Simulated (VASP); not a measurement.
Wanted: the native input for a VASP 6.6.1 run.

| Quantity | Value |
| --- | --- |
| Task | single point |
| Functional | r2SCAN |
| Potentials or basis | VASP PAW PBE potentials, release 64 (Mn_pv, As) |
| Cutoff | 520 eV |
| k mesh | 5 × 5 × 3 |
| Occupations | fermi-dirac, width 0.05 eV |
| Spin | collinear spin, ferromagnetic start |
| Starting moments | [4.0, 4.0, 0.0, 0.0] μB |
| Dipole correction | no |
| Further INCAR settings | ALGO = Normal; EDIFF = 1e-06; NBANDS = 30 |

MnAs:

```
CELL_PARAMETERS angstrom
3.67232 0.03498 -0.00014
-1.80587 3.20350 -0.01086
-0.00021 -0.01936 5.75835
ATOMIC_POSITIONS crystal
Mn 0.97642 0.97877 0.97451
Mn 0.01362 0.96193 0.47853
As 0.29957 0.63082 0.27591
As 0.65382 0.29724 0.72750
```

These files were run (other wordings do the same):

POSCAR

```
MnAs
1.0
    3.6723200000      0.0349800000     -0.0001400000
   -1.8058700000      3.2035000000     -0.0108600000
   -0.0002100000     -0.0193600000      5.7583500000
Mn As
2 2
Direct
    0.9764200000      0.9787700000      0.9745100000
    0.0136165878      0.9619318301      0.4785299960
    0.2995700000      0.6308200000      0.2759100000
    0.6538200000      0.2972400000      0.7275000000
```

INCAR.step1

```
PREC = Accurate
ENCUT = 520
ISMEAR = -1
SIGMA = 0.05
LREAL = F
LASPH = T
NELM = 150
ISPIN = 2
MAGMOM = 4 4 0 0
LMAXMIX = 4
NBANDS = 30
GGA = PE
ALGO = Normal
EDIFF = 1E-4
LWAVE = T
LCHARG = F
```

INCAR.step2

```
PREC = Accurate
ENCUT = 520
EDIFF = 1E-6
ISMEAR = -1
SIGMA = 0.05
LREAL = F
LASPH = T
NELM = 150
ALGO = Normal
ISIF = 2
LWAVE = F
LCHARG = T
ISPIN = 2
MAGMOM = 4 4 0 0
LORBIT = 11
LMAXMIX = 4
METAGGA = R2SCAN
LMIXTAU = T
LELF = T
LVHAR = T
NBANDS = 30
ISTART = 1
```

KPOINTS

```
regular mesh
0
Gamma
  5 5 3
```

Potentials or basis: VASP PAW PBE potentials, release 64 (Mn_pv, As).

Launch:

```bash
$ cat potpaw_PBE.64/Mn_pv/POTCAR potpaw_PBE.64/As/POTCAR > POTCAR
$ cp INCAR.step1 INCAR
$ mpirun -np 1 vasp_std > vasp.out
$ cp INCAR.step2 INCAR
$ mpirun -np 1 vasp_std > vasp.out
```

It gave:

The pressure is 4.1 GPa. The largest force is 2.491 eV/Å and the net moment is 7.19 μB per cell. The site moments are Mn +3.90, +3.47; As -0.15, -0.16 μB and the valence electrons inside the program's atomic spheres are Mn 11.46, 11.68; As 2.89, 2.87.

Caveat: the k points lie up to 0.39 Å⁻¹ apart; the PAW data sets were made with another functional, which shifts forces and pressure a little; the run started ferromagnetic, and an antiferromagnetic order may lie lower in energy.

Wall time 4.7 min on 1 thread of Intel(R) Xeon(R) 6975P-C (Granite Rapids) (shared host), peak memory 0.3 GiB.
